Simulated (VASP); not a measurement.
# VAsF (P4/nmm) in VASP: further runs, part 2 of 2

VASP 6.6.1. Earlier steps stand in the parts before.

### Step 3. Single point, PBE

INCAR

```
SYSTEM = VAsF
PREC = Accurate ; ENCUT = 520
EDIFF = 1E-6 ; ISMEAR = -1
SIGMA = 0.1 ; LREAL = .False.
LASPH = .True. ; NELM = 60
ALGO = Normal ; ISIF = 2
LWAVE = .False. ; LCHARG = .False.
GGA = PE ; NBANDS = 34
```

KPOINTS

```
Automatic mesh
0
Gamma
  5 5 3
  0 0 0
```

POSCAR

```
VAsF
1.0
    3.3284380000      0.0000000000      0.0000000000
    0.0000000000      3.3284380000      0.0000000000
    0.0000000000      0.0000000000      7.5317970000
As F V
2 2 2
Direct
    0.2500000000      0.2500000000      0.6117000000
    0.7500000000      0.7500000000      0.3883000000
    0.7500000000      0.2500000000      0.0000000000
    0.2500000000      0.7500000000      0.0000000000
    0.2500000000      0.2500000000      0.2558000000
    0.7500000000      0.7500000000      0.7442000000
```

Potentials or basis: VASP PAW PBE potentials, release 64 (As, F, V_sv).

Launch:

```bash
$ cat potpaw_PBE.64/As/POTCAR potpaw_PBE.64/F/POTCAR potpaw_PBE.64/V_sv/POTCAR > POTCAR
$ mpirun -np 1 vasp_std > vasp.out
```

OUTCAR:

```text
SYSTEM = VAsF
   PREC = Accurate
   ENCUT = 520
   EDIFF = 1E-6
   ISMEAR = -1
   LREAL = .False.
   LASPH = .True.
   NELM = 60
   ISIF = 2
   GGA = PE

 ion  position               nearest neighbor table
   1  0.250  0.250  0.612-   6 2.56   6 2.56   6 2.56   6 2.56   5 2.68   2 2.89   2 2.89   2 2.89
                             2 2.89
   2  0.750  0.750  0.388-   5 2.56   5 2.56   5 2.56   5 2.56   6 2.68   1 2.89   1 2.89   1 2.89
                             1 2.89
   3  0.750  0.250  0.000-
   4  0.250  0.750  0.000-
   5  0.250  0.250  0.256-   2 2.56   2 2.56   2 2.56   2 2.56   1 2.68
   6  0.750  0.750  0.744-   1 2.56   1 2.56   1 2.56   1 2.56   2 2.68

  LATTYP: Found a simple tetragonal cell.
 ALAT       =     3.3284380000
 C/A-ratio  =     2.2628623396

  Lattice vectors:

 A1 = (   3.3284380000,   0.0000000000,   0.0000000000)
 A2 = (   0.0000000000,   3.3284380000,   0.0000000000)
 A3 = (   0.0000000000,   0.0000000000,   7.5317970000)

Analysis of symmetry for initial positions (statically):
=====================================================================
 Subroutine PRICEL returns:
[... 171 lines left out ...]
 cond. band min:       6.3427468753   @ k =   0.2000   0.0000   0.3333
 fundamental gap:      0.0461685663
 Fermi energy:         6.3365731205

 k-point     1 :       0.0000    0.0000    0.0000
  band No.  band energies     occupation
      1     -58.6006      2.00000
      2     -58.6004      2.00000
      3     -32.5196      2.00000
      4     -32.5106      2.00000
      5     -32.3589      2.00000
      6     -32.3589      2.00000
[... 433 lines left out ...]
     33       8.8299      0.00000
     34      10.1895      0.00000

------------------------ aborting loop because EDIFF is reached ----------------------------------------

  FORCE on cell =-STRESS in cart. coord.  units (eV):
  Direction    XX          YY          ZZ          XY          YZ          ZX
  --------------------------------------------------------------------------------------
  -------------------------------------------------------------------------------------
  Total        1.7228181      1.7228181    -14.9692771      0.0000000      0.0000000     -0.0000000
  in kB       33.0803770     33.0803770   -287.4298442      0.0000000      0.0000000     -0.0000000
  external PRESSURE =     -73.7563634 kB  Pullay stress =       0.0000000 kB

 VOLUME and BASIS-vectors are now :
 -----------------------------------------------------------------------------
  energy-cutoff  :      520.00
  volume of cell :       83.44
      direct lattice vectors                 reciprocal lattice vectors
     3.328438000  0.000000000  0.000000000     0.300441228  0.000000000  0.000000000
     0.000000000  3.328438000  0.000000000     0.000000000  0.300441228  0.000000000
     0.000000000  0.000000000  7.531797000     0.000000000  0.000000000  0.132770440

 POSITION                                       TOTAL-FORCE (eV/Angst)
 -----------------------------------------------------------------------------------
      0.83211      0.83211      4.60720         0.000000     -0.000000     -0.172277
      2.49633      2.49633      2.92460        -0.000000     -0.000000      0.172277
      2.49633      0.83211      0.00000        -0.000000     -0.000000      0.000000
      0.83211      2.49633      0.00000         0.000000     -0.000000      0.000000
      0.83211      0.83211      1.92663        -0.000000      0.000000     -3.030916
      2.49633      2.49633      5.60516        -0.000000     -0.000000      3.030916
 -----------------------------------------------------------------------------------
    total drift:                                0.000000      0.000000     -0.000000

  FREE ENERGIE OF THE ION-ELECTRON SYSTEM (eV)
  ---------------------------------------------------
  free  energy   TOTEN  =       -36.0408720280 eV

  energy  without entropy=      -35.8048034059  energy(sigma->0) =      -35.92283772
```

OSZICAR:

```text
N       E                     dE             d eps       ncg     rms          rms(c)
DAV:   1     0.573408706065E+03    0.57341E+03   -0.28184E+04   872   0.150E+03
DAV:   2     0.447479265199E+01   -0.56893E+03   -0.54023E+03   868   0.449E+02
DAV:   3    -0.435027522874E+02   -0.47978E+02   -0.46356E+02   994   0.126E+02
DAV:   4    -0.448062838927E+02   -0.13035E+01   -0.12919E+01   924   0.194E+01
DAV:   5    -0.448218340178E+02   -0.15550E-01   -0.15537E-01   954   0.229E+00    0.244E+01
DAV:   6    -0.442607251254E+02    0.56111E+00   -0.67123E+01   910   0.592E+01    0.350E+01
DAV:   7    -0.379326486852E+02    0.63281E+01   -0.87586E+01   960   0.660E+01    0.899E+00
DAV:   8    -0.370187461071E+02    0.91390E+00   -0.38831E+00   868   0.104E+01    0.626E+00
DAV:   9    -0.361701480359E+02    0.84860E+00   -0.21588E+00   972   0.911E+00    0.239E+00
DAV:  10    -0.361060242755E+02    0.64124E-01   -0.26452E-01   922   0.351E+00    0.190E+00
DAV:  11    -0.360428195041E+02    0.63205E-01   -0.18179E-01   884   0.224E+00    0.422E-01
DAV:  12    -0.360434370581E+02   -0.61755E-03   -0.37388E-02   894   0.111E+00    0.438E-01
DAV:  13    -0.360408889606E+02    0.25481E-02   -0.11696E-02   932   0.660E-01    0.815E-02
DAV:  14    -0.360408664888E+02    0.22472E-04   -0.83077E-04   868   0.219E-01    0.421E-02
DAV:  15    -0.360408904192E+02   -0.23930E-04   -0.57047E-05   848   0.632E-02    0.369E-02
DAV:  16    -0.360408794078E+02    0.11011E-04   -0.11824E-04   982   0.898E-02    0.228E-02
DAV:  17    -0.360408722761E+02    0.71317E-05   -0.17056E-05   864   0.345E-02    0.467E-03
DAV:  18    -0.360408720280E+02    0.24815E-06   -0.33734E-06   734   0.108E-02
   1 F= -.36040872E+02 E0= -.35922838E+02  d E =-.236069E+00
```

stdout:

```text
POSCAR found type information on POSCAR AsF V
 POSCAR found :  3 types and       6 ions
 scaLAPACK will be used
 LDA part: xc-table for (Slater+PW92), standard interpolation
 POSCAR, INCAR and KPOINTS ok, starting setup
 FFT: planning ... GRIDC
 FFT: planning ... GRID_SOFT
 FFT: planning ... GRID
 WAVECAR not read
 entering main loop
```

Wall time 45 s (1 thread of Intel Xeon 6975P-C, shared host); peak memory 0.21 GiB.

What came out:

| Quantity | Value |
| --- | --- |
| Free energy | -36.0409 eV |
| Pressure | -7.4 GPa |
| Largest force | 3.031 eV/Å |
| Band gap on the k mesh | zero (band 25 reaches 6.75 eV, above the bottom of band 26 at 6.15 eV) |

Forces on the atoms (eV/Å):
```
As   0.000  0.000 -0.172
As   0.000  0.000  0.172
F    0.000  0.000  0.000
F    0.000  0.000  0.000
V    0.000  0.000 -3.031
V    0.000  0.000  3.031
```

Levels at points of the mesh, in eV from the Fermi level:
```csv
k point,band 22,band 23,band 24,band 25,band 26,band 27,band 28,band 29
"(0.00, 0.00, 0.00)",-1.50,-0.65,-0.50,-0.18,-0.18,0.17,0.21,0.42
```

Caveat: the k points lie up to 0.38 Å⁻¹ apart; the run has no spin polarisation; forces of over 1 eV/Å act on the atoms, so gaps and moduli don't describe the material at rest.

### Step 4. Single point, PBE

INCAR

```
PREC = Accurate ; ENCUT = 520
EDIFF = 1E-7 ; ISMEAR = -5
SIGMA = 0.1 ; LREAL = False
LASPH = True ; NELM = 60
ALGO = Normal ; ISIF = 2
LWAVE = False ; LCHARG = False
GGA = PE ; NBANDS = 34
```

KPOINTS

```
Automatic mesh
0
Gamma
  5 5 3
```

POSCAR is that of step 3.

Potentials or basis: VASP PAW PBE potentials, release 64 (As, F, V_sv).

Launch:

```bash
$ cat potpaw_PBE.64/As/POTCAR potpaw_PBE.64/F/POTCAR potpaw_PBE.64/V_sv/POTCAR > POTCAR
$ mpirun -np 1 vasp_std > vasp.out
```

OUTCAR:

```text
PREC = Accurate
   ENCUT = 520
   EDIFF = 1E-7
   ISMEAR = -5
   LREAL = False
   LASPH = True
   NELM = 60
   ISIF = 2
   GGA = PE

 ion  position               nearest neighbor table
   1  0.250  0.250  0.612-   6 2.56   6 2.56   6 2.56   6 2.56   5 2.68   2 2.89   2 2.89   2 2.89
                             2 2.89
   2  0.750  0.750  0.388-   5 2.56   5 2.56   5 2.56   5 2.56   6 2.68   1 2.89   1 2.89   1 2.89
                             1 2.89
   3  0.750  0.250  0.000-
   4  0.250  0.750  0.000-
   5  0.250  0.250  0.256-   2 2.56   2 2.56   2 2.56   2 2.56   1 2.68
[... 642 lines left out ...]
  -------------------------------------------------------------------------------------
  Total        1.5669758      1.5669758    -15.2804720     -0.0000000     -0.0000000     -0.0000000
  in kB       30.0880003     30.0880003   -293.4051967     -0.0000000     -0.0000000     -0.0000000
  external PRESSURE =     -77.7430653 kB  Pullay stress =       0.0000000 kB

 VOLUME and BASIS-vectors are now :
 -----------------------------------------------------------------------------
  energy-cutoff  :      520.00
  volume of cell :       83.44
      direct lattice vectors                 reciprocal lattice vectors
     3.328438000  0.000000000  0.000000000     0.300441228  0.000000000  0.000000000
     0.000000000  3.328438000  0.000000000     0.000000000  0.300441228  0.000000000
     0.000000000  0.000000000  7.531797000     0.000000000  0.000000000  0.132770440

 POSITION                                       TOTAL-FORCE (eV/Angst)
 -----------------------------------------------------------------------------------
      0.83211      0.83211      4.60720        -0.000000     -0.000000     -0.248013
      2.49633      2.49633      2.92460        -0.000000     -0.000000      0.248013
      2.49633      0.83211      0.00000        -0.000000     -0.000000      0.000000
      0.83211      2.49633      0.00000        -0.000000      0.000000      0.000000
      0.83211      0.83211      1.92663         0.000000      0.000000     -3.070031
      2.49633      2.49633      5.60516        -0.000000     -0.000000      3.070031
 -----------------------------------------------------------------------------------
    total drift:                                0.000000      0.000000     -0.000000

  FREE ENERGIE OF THE ION-ELECTRON SYSTEM (eV)
  ---------------------------------------------------
  free  energy   TOTEN  =       -35.9177288735 eV

  energy  without entropy=      -35.9177288735  energy(sigma->0) =      -35.91772887
```

OSZICAR:

```text
N       E                     dE             d eps       ncg     rms          rms(c)
DAV:   1     0.573457613953E+03    0.57346E+03   -0.28184E+04   872   0.150E+03
DAV:   2     0.455917468291E+01   -0.56890E+03   -0.54079E+03   868   0.449E+02
DAV:   3    -0.434071270517E+02   -0.47966E+02   -0.46416E+02   994   0.126E+02
[... 14 lines left out ...]
DAV:  18    -0.359177296074E+02    0.42559E-05   -0.51057E-07   908   0.665E-03    0.137E-03
DAV:  19    -0.359177279131E+02    0.16943E-05   -0.44600E-07   768   0.389E-03    0.121E-03
DAV:  20    -0.359177285443E+02   -0.63120E-06   -0.58469E-08   408   0.194E-03    0.471E-04
DAV:  21    -0.359177289359E+02   -0.39158E-06   -0.59303E-08   408   0.124E-03    0.394E-04
DAV:  22    -0.359177288735E+02    0.62450E-07   -0.49085E-09   408   0.421E-04
   1 F= -.35917729E+02 E0= -.35917729E+02  d E =0.000000E+00
```

It took 53 s on 1 thread of Intel Xeon 6975P-C, shared host; peak memory 0.21 GiB.

What came out:

```
Free energy            : -35.9177 eV
Pressure               : -7.8 GPa
Largest force          : 3.070 eV/Å
Band gap on the k mesh : zero (band 25 reaches 6.75 eV, above the bottom of band 26 at 6.16 eV)
```

Forces in eV/Å, atoms in the order of the input:
```
As   0.000  0.000 -0.248
As   0.000  0.000  0.248
F    0.000  0.000  0.000
F    0.000  0.000  0.000
V    0.000  0.000 -3.070
V    0.000  0.000  3.070
```

Stress tensor (GPa, compression positive):
```
  3.01   0.00   0.00
  0.00   3.01   0.00
  0.00   0.00 -29.34
```

Levels at points of the mesh, in eV from the Fermi level:
```
           k point  band 23  band 24  band 25  band 26  band 27  band 28
(0.00, 0.00, 0.00)    -0.70    -0.53    -0.23    -0.23     0.12     0.16
```

Caveat: the k points lie up to 0.38 Å⁻¹ apart; the run has no spin polarisation; forces of over 1 eV/Å act on the atoms, so gaps and moduli don't describe the material at rest; tetrahedron occupations give inexact forces and stress in metals.

### Step 5. Single point, PBE+U

INCAR

```
SYSTEM = VAsF
ALGO = Normal
EDIFF = 1E-6
ENCUT = 520
GGA = PE
ISIF = 2
ISMEAR = -1
LASPH = .True.
LCHARG = .False.
LDAU = .True.
LDAUJ = 0 0 0
LDAUL = -1 -1 2
LDAUPRINT = 1
LDAUTYPE = 2
LDAUU = 0 0 4
LMAXMIX = 4
LREAL = .False.
LWAVE = .False.
NBANDS = 34
NELM = 150
PREC = Accurate
SIGMA = 0.1
```

KPOINTS

```
k-points
0
Gamma
  5 5 3
  0 0 0
```

POSCAR is that of step 4.

Launch:

```bash
$ cat potpaw_PBE.64/As/POTCAR potpaw_PBE.64/F/POTCAR potpaw_PBE.64/V_sv/POTCAR > POTCAR
$ mpirun -np 1 vasp_std > vasp.out
```

Wall time 54 s (1 thread of Intel Xeon 6975P-C, shared host); peak memory 0.21 GiB.

Results (log left out):

* Free energy: -28.1815 eV
* Pressure: -2.1 GPa
* Largest force: 3.804 eV/Å
* Band gap on the k mesh: zero (band 25 reaches 7.13 eV, above the bottom of band 26 at 6.14 eV)

Forces on the atoms (eV/Å):
```
As   0.000  0.000  0.064
As   0.000  0.000 -0.064
F    0.000  0.000  0.000
F    0.000  0.000  0.000
V    0.000  0.000 -3.804
V    0.000  0.000  3.804
```

Stress tensor (GPa, compression positive):
```
  9.18   0.00   0.00
  0.00   9.18   0.00
  0.00   0.00 -24.61
```

Levels at points of the mesh, in eV from the Fermi level:
| k point | band 21 | band 22 | band 23 | band 24 | band 25 | band 26 | band 27 | band 28 | band 29 | band 30 |
| --- | --- | --- | --- | --- | --- | --- | --- | --- | --- | --- |
| (0.00, 0.00, 0.00) | -1.57 | -1.33 | -1.07 | -0.70 | -0.66 | -0.39 | -0.03 | 0.20 | 0.20 | 1.21 |

Eigenvalues of the final occupation matrices:
```csv
site,spin,trace,eigenvalues
site 5 d,1,1.45,0.12 0.12 0.18 0.49 0.54
site 5 d,2,1.45,0.12 0.12 0.18 0.49 0.54
site 6 d,1,1.45,0.12 0.12 0.18 0.49 0.54
site 6 d,2,1.45,0.12 0.12 0.18 0.49 0.54
```

Caveat: the k points lie up to 0.38 Å⁻¹ apart; the run has no spin polarisation; U without spin polarisation on a metal has little footing; forces of over 1 eV/Å act on the atoms, so gaps and moduli don't describe the material at rest.

### Step 6. Overview

| level | U | smearing | gap on the mesh (eV) | pressure (GPa) | largest force (eV/Å) |
| --- | --- | --- | --- | --- | --- |
| PBE | - | fermi-dirac 0.1 eV | none | -7.4 | 3.03 |
| PBE | - | tetrahedron | none | -7.8 | 3.07 |
| PBE+U | V d U = 4.0 eV | fermi-dirac 0.1 eV | none | -2.1 | 3.80 |

Alike in all rows: task single point; potentials or basis VASP PAW PBE potentials, release 64 (As, F, V_sv); no spin polarisation; cell as given; k mesh 5 × 5 × 3; cutoff (eV) 520.

Caveats: all runs use coarse meshes; the run has no spin polarisation; forces of over 1 eV/Å act on the atoms, so gaps and moduli don't describe the material at rest; tetrahedron occupations give inexact forces and stress in metals (some runs); U without spin polarisation on a metal has little footing (some runs).

Absolute energies hang on the potentials; compare differences alone.
